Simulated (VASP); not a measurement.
# Te2Mo in VASP: further runs, part 2 of 2

VASP 6.6.1.

### 3 Single point, LDA (atom 3 (Mo) moved by (-0.150, -0.150) A along x and y)

INCAR

```
SYSTEM = Te2Mo
  PREC = Accurate
  ENCUT = 520
  EDIFF = 1E-7
  ISMEAR = 0
  SIGMA = 0.05
  LREAL = .False.
  LASPH = .True.
  NELM = 60
  ALGO = Normal
  ISIF = 2
  LWAVE = .False.
  LCHARG = .True.
  LELF = .True.
  LVHAR = .True.
  NBANDS = 20
```

KPOINTS

```
Automatic mesh
0
Gamma
  12 12 2
  0 0 0
```

POSCAR

```
Te2Mo
1.0
    3.5602328140      0.0000000000      0.0000000000
   -1.7801164070      3.0832520603      0.0000000000
    0.0000000000      0.0000000000     17.5240578200
Te Mo
2 1
Direct
    0.3333333333      0.6666666667      0.8978554500
    0.3333333333      0.6666666667      0.1021445500
   -0.0664570416     -0.0486499310      0.0000000000
```

Potentials or basis: VASP PAW LDA potentials, release 64 (Te, Mo_sv).

Command:

```bash
$ cat potpaw_LDA.64/Te/POTCAR potpaw_LDA.64/Mo_sv/POTCAR > POTCAR
$ mpirun -np 1 vasp_std > vasp.out
```

OUTCAR:

```text
SYSTEM = Te2Mo
   PREC = Accurate
   ENCUT = 520
   EDIFF = 1E-7
   ISMEAR = 0
   LREAL = .False.
   LASPH = .True.
   NELM = 60
   ISIF = 2

 ion  position               nearest neighbor table
   1  0.333  0.667  0.898-   3 2.58   3 2.77   3 2.84   2 3.58
   2  0.333  0.667  0.102-   3 2.58   3 2.77   3 2.84   1 3.58
   3  0.934  0.951  0.000-   1 2.58   2 2.58   1 2.77   2 2.77   1 2.84   2 2.84

  LATTYP: Found a hexagonal cell.
 ALAT       =     3.5602328140
 C/A-ratio  =     4.9221662558

  Lattice vectors:

 A1 = (   3.5602328140,   0.0000000000,   0.0000000000)
 A2 = (  -1.7801164070,   3.0832520603,   0.0000000000)
 A3 = (   0.0000000000,   0.0000000000,  17.5240578200)

Analysis of symmetry for initial positions (statically):
=====================================================================
 Subroutine PRICEL returns:
 Original cell was already a primitive cell.

 Routine SETGRP: Setting up the symmetry group for a
 hexagonal supercell.

 Subroutine GETGRP returns: Found  2 space group operations
 (whereof  2 operations were pure point group operations)
 out of a pool of 24 trial point group operations.

The static configuration has the point symmetry C_1h.

Analysis of symmetry for dynamics (positions and initial velocities):
=====================================================================
 Subroutine PRICEL returns:
 Original cell was already a primitive cell.

 Routine SETGRP: Setting up the symmetry group for a
 hexagonal supercell.

 Subroutine GETGRP returns: Found  2 space group operations
 (whereof  2 operations were pure point group operations)
 out of a pool of 24 trial point group operations.

The dynamic configuration has the point symmetry C_1h.

 Subroutine INISYM returns: Found  2 space group operations
 (whereof  2 operations are pure point group operations),
 and found     1 'primitive' translations

----------------------------------------------------------------------------------------

                                     Primitive cell

  volume of cell :     192.3633

  direct lattice vectors                    reciprocal lattice vectors
     3.560232814  0.000000000  0.000000000     0.280880508  0.162166437  0.000000000
    -1.780116407  3.083252060  0.000000000     0.000000000  0.324332873  0.000000000
     0.000000000  0.000000000 17.524057820     0.000000000  0.000000000  0.057064409

  length of vectors
     3.560232814  3.560232814 17.524057820     0.324332873  0.324332873  0.057064409

  position of ions in fractional coordinates (direct lattice)
     0.333333333  0.666666667  0.897855450
     0.333333333  0.666666667  0.102144550
     0.933542958  0.951350069  0.000000000

  ion indices of the primitive-cell ions
   primitive index   ion index
                 1           1
                 2           2
                 3           3

----------------------------------------------------------------------------------------

 KPOINTS: Automatic mesh

Automatic generation of k-mesh.
 Grid dimensions read from file:
 generate k-points for:   12   12    2

 Generating k-lattice:

  Cartesian coordinates                     Fractional coordinates (reciprocal lattice)
     0.023406709  0.013513870  0.000000000     0.083333333  0.000000000  0.000000000
     0.000000000  0.027027739  0.000000000     0.000000000  0.083333333  0.000000000
     0.000000000  0.000000000  0.028532204     0.000000000  0.000000000  0.500000000

  Length of vectors
     0.027027739  0.027027739  0.028532204

  Shift w.r.t. Gamma in fractional coordinates (k-lattice)
     0.000000000  0.000000000  0.000000000

 Subroutine IBZKPT returns following result:
 ===========================================

 Found    148 irreducible k-points:

 Following reciprocal coordinates:
            Coordinates               Weight
  0.000000  0.000000  0.000000      1.000000
  0.083333  0.000000  0.000000      2.000000
  0.000000  0.083333  0.000000      2.000000
 -0.083333  0.083333  0.000000      2.000000
  0.166667  0.000000  0.000000      2.000000
  0.000000  0.166667  0.000000      2.000000
[... 16 lines left out ...]
  0.166667  0.083333  0.000000      2.000000
 -0.083333  0.250000  0.000000      2.000000
 [... further k-points ...]
   k-points           NKPTS =    148   k-points in BZ     NKDIM =    148   number of bands    NBANDS=     20
   number of dos      NEDOS =    301   number of ions     NIONS =      3
   total plane-waves  NPLWV = 109760
   dimension x,y,z NGX =    28 NGY =   28 NGZ =  140
   dimension x,y,z NGXF=    56 NGYF=   56 NGZF=  280
   ions per type =               2   1
   NGX,Y,Z   is equivalent  to a cutoff of  13.07, 13.07, 13.28 a.u.
   NGXF,Y,Z  is equivalent  to a cutoff of  26.15, 26.15, 26.56 a.u.
 SYSTEM =  Te2Mo
   PREC   = accura    normal or accurate (medium, high low for compatibility)
   ISTART =      0    job   : 0-new  1-cont  2-samecut
   ICHARG =      2    charge: 1-file 2-atom 10-const
   ISPIN  =      1    spin polarized calculation?
   LNONCOLLINEAR =      F non collinear calculations
   LSORBIT =      F    spin-orbit coupling
   LASPH  =      T    aspherical Exc in radial PAW
   ENCUT  =  520.0 eV  38.22 Ry    6.18 a.u.   6.62  6.62 32.58*2*pi/ulx,y,z
   NELM   =     60;   NELMIN=  2; NELMDL= -5     # of ELM steps
   EDIFF  = 0.1E-06   stopping-criterion for ELM
   LREAL  =      F    real-space projection
   EDIFFG = 0.1E-05   stopping-criterion for IOM
   NSW    =      0    number of steps for IOM
   IBRION =     -1    ionic relax: 0-MD 1-quasi-New 2-CG
   NFREE  =      0    steps in history (QN), initial steepest desc. (CG)
   ISIF   =      2    stress and relaxation
   ISYM   =      2    0-nonsym 1-usesym 2-fastsym
   POTIM  = 0.5000    time-step for ionic-motion
   TEBEG  =    0.0;   TEEND  =   0.0 temperature during run
   PSTRESS=    0.0 pullay stress
   NELECT =      26.0000    total number of electrons
   NUPDOWN=      -1.0000    fix difference up-down
   EMIN   =  10.00;   EMAX   =-10.00  energy-range for DOS
   EFERMI =   0.00;   METHOD = LEGACY
   ISMEAR =     0;   SIGMA  =   0.05  broadening in eV -4-tet -1-fermi 0-gaus
   EFERMI_NEDOS =   21; number of points for ismear=-14 and -15
   IALGO  =     38    algorithm
   IMIX   =      4    mixing-type and parameters
     AMIX     =   0.40;   BMIX     =  1.00
     AMIX_MAG =   1.60;   BMIX_MAG =  1.00
  volume/ion in A,a.u.               =      64.12       432.71
  Fermi-wavevector in a.u.,A,eV,Ry     =   0.840153  1.587660  9.603777  0.705858
  Thomas-Fermi vector in A             =   1.954489
   LORBIT       =      0    0 simple, 1 ext, 2 COOP (PROOUT), +10 PAW based schemes
   GGA     = CA    functional components
   LHFCALC =     F    Hartree Fock is set to
   AEXX    =    0.0000 exact exchange contribution
   IVDW    =     0    specifies the selected vdW correction
   LEPSILON=     F    determine dielectric tensor
   LRPA    =     F    only Hartree local field effects (RPA)
 non-spin polarized calculation
 Gauss-broadening in eV      SIGMA  =   0.05
  energy-cutoff  :      520.00
  volume of cell :      192.36
 maximum number of plane-waves:      5262
   NGX = 13   NGY = 13   NGZ = 65

 number of electron      26.0000001 magnetization

 Free energy of the ion-electron system (eV)
  ---------------------------------------------------
  ext. energy  EPLUGINS =         0.00000000
  ---------------------------------------------------
  free energy    TOTEN  =       -20.10037270 eV

  energy without entropy =      -20.10037270  energy(sigma->0) =      -20.10037270

 E-fermi :   0.2248     XC(G=0):  -4.8254

 val. band max:        0.0240745513   @ k =   0.5000   0.5000   0.0000
 cond. band min:       0.9460128344   @ k =   0.3333   0.3333   0.0000
 fundamental gap:      0.9219382831
 Fermi energy:         0.2248124944

 k-point     1 :       0.0000    0.0000    0.0000
  band No.  band energies     occupation
      1     -60.4028      2.00000
      2     -34.7697      2.00000
      3     -34.6600      2.00000
      4     -34.6031      2.00000
      5     -12.6798      2.00000
      6     -11.6998      2.00000
[... 12 lines left out ...]
     19       4.7674      0.00000
     20       5.6072      0.00000
[... 507 lines left out ...]
 k-point    24 :      -0.0833    0.2500    0.0000
  band No.  band energies     occupation
      1     -60.3994      2.00000
      2     -34.7599      2.00000
      3     -34.6736      2.00000
      4     -34.6467      2.00000
      5     -12.0805      2.00000
      6     -11.2551      2.00000
[... 12 lines left out ...]
     19       5.4901      0.00000
     20       6.4132      0.00000

 [... further k-points ...]

------------------------ aborting loop because EDIFF is reached ----------------------------------------

  FORCE on cell =-STRESS in cart. coord.  units (eV):
  Direction    XX          YY          ZZ          XY          YZ          ZX
  --------------------------------------------------------------------------------------
  -------------------------------------------------------------------------------------
  Total       -0.9704178     -2.8924084      0.0135725      0.9171717      0.0000000      0.0000000
  in kB       -8.0825280    -24.0906260      0.1130441      7.6390462      0.0000000      0.0000000
  external PRESSURE =     -10.6867033 kB  Pullay stress =       0.0000000 kB

 VOLUME and BASIS-vectors are now :
 -----------------------------------------------------------------------------
  energy-cutoff  :      520.00
  volume of cell :      192.36
      direct lattice vectors                 reciprocal lattice vectors
     3.560232814  0.000000000  0.000000000     0.280880508  0.162166437  0.000000000
    -1.780116407  3.083252060  0.000000000     0.000000000  0.324332873  0.000000000
     0.000000000  0.000000000 17.524057820     0.000000000  0.000000000  0.057064409

 POSITION                                       TOTAL-FORCE (eV/Angst)
 -----------------------------------------------------------------------------------
     -0.00000      2.05550     15.73407        -1.101026     -0.992356     -0.007274
     -0.00000      2.05550      1.78999        -1.101026     -0.992356      0.007274
      1.63012      2.93325      0.00000         2.202051      1.984712      0.000000
 -----------------------------------------------------------------------------------
    total drift:                                0.000102      0.000143      0.000000

  FREE ENERGIE OF THE ION-ELECTRON SYSTEM (eV)
  ---------------------------------------------------
  free  energy   TOTEN  =       -20.1003727031 eV

  energy  without entropy=      -20.1003727031  energy(sigma->0) =      -20.10037270
```

It took 25 min on 1 thread of AMD EPYC 9755, shared host; peak memory 0.62 GiB.

What came out:

* Free energy: -20.1004 eV
* Largest force: 2.964 eV/Å
* Band gap on the k mesh: 0.92 eV (least direct gap 1.03 eV)

Forces on the atoms (eV/Å):
```
Te  -1.101 -0.992 -0.007
Te  -1.101 -0.992  0.007
Mo   2.202  1.985  0.000
```

Caveat: the cell differs from its parent crystal (atom 3 (Mo) moved by (-0.150, -0.150) A along x and y); there is no dipole correction, which matters where the two faces differ; spin-orbit coupling is left out, which moves the levels of the heavy elements.
